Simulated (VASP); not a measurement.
# WSe2 in VASP: single point with PBEsol+D3(BJ)

Aim: the single point of WSe2 with PBEsol+D3(BJ).

Program: VASP 6.6.1. These are calculated values, not measurements. Logs are shortened: lines on timing, memory, paths and dates and some standing lists are left out, and cuts for length are marked.

## (1) The cell of the first run

The cell holds a sheet with vacuum, 3 atoms: a = 3.240 Å, b = 3.240 Å, c = 30.520 Å, α = 90.00°, β = 90.00°, γ = 120.00°.

## (2) Single point, PBEsol+D3(BJ)

The input, INCAR:

```
SYSTEM = WSe2
PREC = Accurate
ENCUT = 400
EDIFF = 1E-6
ISMEAR = 0
SIGMA = 0.03
LREAL = .False.
LASPH = .True.
NELM = 120
ALGO = Normal
ISIF = 2
LWAVE = .False.
LCHARG = .True.
LDIPOL = .True.
IDIPOL = 3
DIPOL = 0.5 0.5 0.284
GGA = PS
IVDW = 12
LELF = .True.
LVHAR = .True.
LVACPOTAV = .True.
NBANDS = 20
GGA_COMPAT = .False.
NELMDL = -8
```

The input, KPOINTS:

```
Automatic mesh
0
Gamma
  12 12 1
  0 0 0
```

The input, POSCAR:

```
WSe2
1.0
    3.2404416959      0.0000000000      0.0000000000
   -1.6202208480      2.8063048282      0.0000000000
    0.0000000000      0.0000000000     30.5199999966
Se W
2 1
Direct
    0.6666666667      0.3333333333      0.2293356853
    0.6666666667      0.3333333333      0.3394716542
    0.3333333333      0.6666666667      0.2844036698
```

Potentials or basis: VASP PAW PBE potentials, release 64 (Se, W_sv).

Started as:

```sh
$ cat potpaw_PBE.64/Se/POTCAR potpaw_PBE.64/W_sv/POTCAR > POTCAR
$ mpirun -np 1 vasp_std > vasp.out
```

OUTCAR:

```text
SYSTEM = WSe2
   PREC = Accurate
   ENCUT = 400
   EDIFF = 1E-6
   ISMEAR = 0
   LREAL = .False.
   LASPH = .True.
   NELM = 120
   ISIF = 2
   GGA = PS
   IVDW = 12
   NELMDL = -8
 IVDW          = 12

 ion  position               nearest neighbor table
   1  0.667  0.333  0.229-   3 2.51   3 2.51   3 2.51
   2  0.667  0.333  0.339-   3 2.51   3 2.51   3 2.51
   3  0.333  0.667  0.284-   2 2.51   2 2.51   2 2.51   1 2.51   1 2.51   1 2.51

  LATTYP: Found a hexagonal cell.
 ALAT       =     3.2404416959
 C/A-ratio  =     9.4184691041

  Lattice vectors:

 A1 = (   3.2404416959,   0.0000000000,   0.0000000000)
 A2 = (  -1.6202208480,   2.8063048282,   0.0000000000)
 A3 = (   0.0000000000,   0.0000000000,  30.5199999966)

Analysis of symmetry for initial positions (statically):
=====================================================================
 Subroutine PRICEL returns:
 Original cell was already a primitive cell.

 Routine SETGRP: Setting up the symmetry group for a
 hexagonal supercell.

 Subroutine GETGRP returns: Found 12 space group operations
 (whereof  6 operations were pure point group operations)
 out of a pool of 24 trial point group operations.

The static configuration has the point symmetry C_3v.
 The point group associated with its full space group is D_3h.

Analysis of symmetry for dynamics (positions and initial velocities):
=====================================================================
 Subroutine PRICEL returns:
 Original cell was already a primitive cell.

 Routine SETGRP: Setting up the symmetry group for a
 hexagonal supercell.

 Subroutine GETGRP returns: Found 12 space group operations
 (whereof  6 operations were pure point group operations)
 out of a pool of 24 trial point group operations.

The dynamic configuration has the point symmetry C_3v.
 The point group associated with its full space group is D_3h.

 Subroutine INISYM returns: Found 12 space group operations
 (whereof  6 operations are pure point group operations),
 and found     1 'primitive' translations

----------------------------------------------------------------------------------------

                                     Primitive cell

  volume of cell :     277.5387

  direct lattice vectors                    reciprocal lattice vectors
     3.240441696  0.000000000  0.000000000     0.308599905  0.178170238  0.000000000
    -1.620220848  2.806304828  0.000000000     0.000000000  0.356340477  0.000000000
     0.000000000  0.000000000 30.519999997     0.000000000  0.000000000  0.032765400

  length of vectors
     3.240441696  3.240441696 30.519999997     0.356340477  0.356340477  0.032765400

  position of ions in fractional coordinates (direct lattice)
     0.666666667  0.333333333  0.229335685
     0.666666667  0.333333333  0.339471654
     0.333333333  0.666666667  0.284403670

  ion indices of the primitive-cell ions
   primitive index   ion index
                 1           1
                 2           2
                 3           3

----------------------------------------------------------------------------------------

 KPOINTS: Automatic mesh

Automatic generation of k-mesh.
 Grid dimensions read from file:
 generate k-points for:   12   12    1

 Generating k-lattice:

  Cartesian coordinates                     Fractional coordinates (reciprocal lattice)
     0.025716659  0.014847520  0.000000000     0.083333333  0.000000000  0.000000000
     0.000000000  0.029695040  0.000000000     0.000000000  0.083333333  0.000000000
     0.000000000  0.000000000  0.032765400     0.000000000  0.000000000  1.000000000

  Length of vectors
     0.029695040  0.029695040  0.032765400

  Shift w.r.t. Gamma in fractional coordinates (k-lattice)
     0.000000000  0.000000000  0.000000000

 Subroutine IBZKPT returns following result:
 ===========================================

 Found     19 irreducible k-points:

 Following reciprocal coordinates:
            Coordinates               Weight
  0.000000  0.000000  0.000000      1.000000
  0.083333  0.000000  0.000000      6.000000
  0.166667  0.000000  0.000000      6.000000
  0.250000  0.000000  0.000000      6.000000
  0.333333  0.000000  0.000000      6.000000
  0.416667 -0.000000  0.000000      6.000000
[... 11 lines left out ...]
  0.333333  0.250000  0.000000     12.000000
  0.333333  0.333333  0.000000      2.000000
   k-points           NKPTS =     19   k-points in BZ     NKDIM =     19   number of bands    NBANDS=     20
   number of dos      NEDOS =    301   number of ions     NIONS =      3
   total plane-waves  NPLWV = 115200
   dimension x,y,z NGX =    24 NGY =   24 NGZ =  200
   dimension x,y,z NGXF=    48 NGYF=   48 NGZF=  400
   ions per type =               2   1
   NGX,Y,Z   is equivalent  to a cutoff of  12.31, 12.31, 10.89 a.u.
   NGXF,Y,Z  is equivalent  to a cutoff of  24.63, 24.63, 21.79 a.u.
 SYSTEM =  WSe2
   PREC   = accura    normal or accurate (medium, high low for compatibility)
   ISTART =      0    job   : 0-new  1-cont  2-samecut
   ICHARG =      2    charge: 1-file 2-atom 10-const
   ISPIN  =      1    spin polarized calculation?
   LNONCOLLINEAR =      F non collinear calculations
   LSORBIT =      F    spin-orbit coupling
   LASPH  =      T    aspherical Exc in radial PAW
   ENCUT  =  400.0 eV  29.40 Ry    5.42 a.u.   5.28  5.28 49.77*2*pi/ulx,y,z
   NELM   =    120;   NELMIN=  2; NELMDL= -8     # of ELM steps
   EDIFF  = 0.1E-05   stopping-criterion for ELM
   LREAL  =      F    real-space projection
   EDIFFG = 0.1E-04   stopping-criterion for IOM
   NSW    =      0    number of steps for IOM
   IBRION =     -1    ionic relax: 0-MD 1-quasi-New 2-CG
   NFREE  =      0    steps in history (QN), initial steepest desc. (CG)
   ISIF   =      2    stress and relaxation
   ISYM   =      2    0-nonsym 1-usesym 2-fastsym
   POTIM  = 0.5000    time-step for ionic-motion
   TEBEG  =    0.0;   TEEND  =   0.0 temperature during run
   PSTRESS=    0.0 pullay stress
   NELECT =      26.0000    total number of electrons
   NUPDOWN=      -1.0000    fix difference up-down
   EMIN   =  10.00;   EMAX   =-10.00  energy-range for DOS
   EFERMI =   0.00;   METHOD = LEGACY
   ISMEAR =     0;   SIGMA  =   0.03  broadening in eV -4-tet -1-fermi 0-gaus
   EFERMI_NEDOS =   21; number of points for ismear=-14 and -15
   IALGO  =     38    algorithm
   IMIX   =      4    mixing-type and parameters
     AMIX     =   0.40;   BMIX     =  1.00
     AMIX_MAG =   1.60;   BMIX_MAG =  1.00
  volume/ion in A,a.u.               =      92.51       624.31
  Fermi-wavevector in a.u.,A,eV,Ry     =   0.743518  1.405045  7.521557  0.552819
  Thomas-Fermi vector in A             =   1.838652
   LORBIT       =      0    0 simple, 1 ext, 2 COOP (PROOUT), +10 PAW based schemes
   GGA     = PS    functional components
   LHFCALC =     F    Hartree Fock is set to
   AEXX    =    0.0000 exact exchange contribution
   IVDW    =    12    specifies the selected vdW correction
   LEPSILON=     F    determine dielectric tensor
   LRPA    =     F    only Hartree local field effects (RPA)
 non-spin polarized calculation
 Gauss-broadening in eV      SIGMA  =   0.03
  energy-cutoff  :      400.00
  volume of cell :      277.54
 maximum number of plane-waves:      5075
 NGX is ok and might be reduce to    24

 dipolmoment           0.000000      0.000000     -0.000017 electrons x Angstroem

 number of electron      26.0000003 magnetization

 dipolmoment           0.000000      0.000000      0.000003 electrons x Angstroem

 Free energy of the ion-electron system (eV)
  ---------------------------------------------------
  ext. energy  EPLUGINS =         0.00000000
  ---------------------------------------------------
  free energy    TOTEN  =       -23.22464856 eV

  energy without entropy =      -23.22464856  energy(sigma->0) =      -23.22464856

 E-fermi :  -2.5108     XC(G=0):  -2.6920

 val. band max:       -2.7152381518   @ k =   0.3333   0.3333   0.0000
 cond. band min:      -1.0655677786   @ k =   0.1667   0.1667   0.0000
 fundamental gap:      1.6496703732
 Fermi energy:        -2.5107833806

 k-point     1 :       0.0000    0.0000    0.0000
  band No.  band energies     occupation
      1     -76.6228      2.00000
      2     -40.9117      2.00000
      3     -40.7296      2.00000
      4     -40.7296      2.00000
      5     -17.7163      2.00000
      6     -16.4163      2.00000
[... 12 lines left out ...]
     19       2.0777      0.00000
     20       2.4224      0.00000

 k-point     2 :       0.0833    0.0000    0.0000
  band No.  band energies     occupation
      1     -76.6219      2.00000
      2     -40.9081      2.00000
      3     -40.7485      2.00000
      4     -40.7340      2.00000
      5     -17.6039      2.00000
      6     -16.3590      2.00000
[... 12 lines left out ...]
     19       2.2206      0.00000
     20       2.5812      0.00000

 k-point     3 :       0.1667    0.0000    0.0000
  band No.  band energies     occupation
      1     -76.6195      2.00000
      2     -40.8982      2.00000
      3     -40.7997      2.00000
      4     -40.7460      2.00000
      5     -17.2810      2.00000
      6     -16.1946      2.00000
[... 12 lines left out ...]
     19       2.6260      0.00000
     20       2.9893      0.00000

 k-point     4 :       0.2500    0.0000    0.0000
  band No.  band energies     occupation
      1     -76.6162      2.00000
      2     -40.8846      2.00000
      3     -40.8688      2.00000
      4     -40.7623      2.00000
      5     -16.7926      2.00000
      6     -15.9485      2.00000
[... 314 lines left out ...]
 k-point    18 :       0.3333    0.2500    0.0000
  band No.  band energies     occupation
      1     -76.6085      2.00000
      2     -40.9573      2.00000
      3     -40.8745      2.00000
      4     -40.8525      2.00000
      5     -15.2949      2.00000
      6     -15.2023      2.00000
[... 12 lines left out ...]
     19       4.5143      0.00000
     20       5.7746      0.00000

 k-point    19 :       0.3333    0.3333    0.0000
  band No.  band energies     occupation
      1     -76.6081      2.00000
      2     -40.9355      2.00000
      3     -40.9078      2.00000
      4     -40.8507      2.00000
      5     -15.1946      2.00000
      6     -15.1480      2.00000
[... 12 lines left out ...]
     19       3.9111      0.00000
     20       6.0070      0.00000

------------------------ aborting loop because EDIFF is reached ----------------------------------------

 Edisp (eV)   -0.87573

 E8    (eV) :    -0.6110

  FORCE on cell =-STRESS in cart. coord.  units (eV):
  Direction    XX          YY          ZZ          XY          YZ          ZX
  --------------------------------------------------------------------------------------
  -------------------------------------------------------------------------------------
  Total       0.12930     0.12930     0.18898    -0.00000    -0.00000     0.00000
  in kB       0.74645     0.74645     1.09094    -0.00000    -0.00000     0.00000
  external pressure =        0.86 kB  Pullay stress =        0.00 kB

 VOLUME and BASIS-vectors are now :
 -----------------------------------------------------------------------------
  energy-cutoff  :      400.00
  volume of cell :      277.54
      direct lattice vectors                 reciprocal lattice vectors
     3.240441696  0.000000000  0.000000000     0.308599905  0.178170238  0.000000000
    -1.620220848  2.806304828  0.000000000     0.000000000  0.356340477  0.000000000
     0.000000000  0.000000000 30.519999997     0.000000000  0.000000000  0.032765400

 POSITION                                       TOTAL-FORCE (eV/Angst)
 -----------------------------------------------------------------------------------
      1.62022      0.93543      6.99933        -0.000000     -0.000000     -0.064883
      1.62022      0.93543     10.36067        -0.000000      0.000000      0.064883
     -0.00000      1.87087      8.68000         0.000000     -0.000000     -0.000000
 -----------------------------------------------------------------------------------
    total drift:                                0.000000     -0.000000      0.000180

  FREE ENERGIE OF THE ION-ELECTRON SYSTEM (eV)
  ---------------------------------------------------
  free  energy   TOTEN  =       -24.1003754599 eV

  energy  without entropy=      -24.1003754599  energy(sigma->0) =      -24.10037546

 vacuum level on the upper side and lower side of the slab         2.396         2.396
```

Wall time 2.8 min (1 thread of Intel Xeon 8481C, shared host); peak memory 0.36 GiB.

Results:

| Quantity | Value |
| --- | --- |
| Free energy | -24.1004 eV |
| Largest force | 0.065 eV/Å |
| Band gap on the k mesh | 1.65 eV (least direct gap 1.81 eV) |
| Dispersion energy per atom | -0.292 eV |

Forces on the atoms (eV/Å):
```
Se   0.000  0.000 -0.065
Se   0.000  0.000  0.065
W    0.000  0.000  0.000
```

Levels at points of the mesh, in eV from the valence-band top:
```csv
k point,band 9,band 10,band 11,band 12,band 13,band 14,band 15,band 16,band 17,band 18
"(0.00, 0.00, 0.00)",-2.29,-2.29,-1.10,-1.10,-0.52,3.15,3.15,3.33,3.33,4.44
"(0.50, 0.00, 0.00)",-4.30,-2.99,-2.26,-1.05,-0.77,2.65,2.91,3.78,4.55,4.59
```

Caveat: the PAW data sets were made with another functional, which shifts forces and pressure a little; spin-orbit coupling is left out, which moves the levels of the heavy elements.
